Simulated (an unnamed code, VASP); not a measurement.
Two plane-wave programs on AlAs4

```
Al As
1.0
    -3.61327    3.61327    4.06450
     3.61327   -3.61327    4.06450
     3.61327    3.61327   -4.06450
Al As
2 8
Cartesian
  0.0000 3.6133 0.0000
  3.6133 0.0000 0.0000
  1.1082 1.1082 0.0000
  2.5051 2.5051 4.0645
  2.5051 -2.5051 4.0645
  -2.5051 2.5051 4.0645
  1.8066 1.8066 2.0322
  1.8066 1.8066 -2.0322
  -1.8066 1.8066 2.0322
  1.8066 -1.8066 2.0322
```

Alike in both runs: task relaxation of cell and atoms; functional PBE; k mesh 3 × 3 × 3; occupations gaussian, width 0.2 eV; no spin polarisation.

|  | VASP | unnamed code |
| --- | --- | --- |
| version | VASP 6.6.1 | unnamed code |
| potentials or method | VASP PAW PBE potentials, release 64 (Al, As), cutoff 600 eV | scalar-relativistic, plane waves, PAW |
| valence electrons in the cell | 46 | 126 |

The unnamed code gave:

* gap on the k mesh at the Fermi level, each at its own relaxed structure (eV): none
* relaxed volume (Å³/atom): 24.33
* relaxed cell length with the largest relative difference (Å): 7.190

Task: Which values does VASP return?

Result: gap on the k mesh at the Fermi level, each at its own relaxed structure (eV): none; relaxed volume (Å³/atom): 24.52; relaxed cell length with the largest relative difference (Å): 7.165.

A gap of «none» marks a metal or a gap that the smearing closes. VASP's potentials hold 46 valence electrons a cell and the unnamed code's 126, so a difference there can come from the potentials and not from the codes.

The k mesh is coarse, so the values compare programs but aren't converged. Noted on VASP's run: the volume moved by over 15 %.

Run times:

- unnamed code: 126 s of wall time on 1 thread of an Arm Neoverse V2, started by `dft run input.yaml --threads 1 --pin off --max-ram 2560MiB --backend cpu --events-out ev --progress --plain --runs-dir out`.

Each time is that of a single run on a host shared with other jobs, which can slow it. The unnamed code's time covers its whole relaxation, of 15 steps. The unnamed code was a development build.
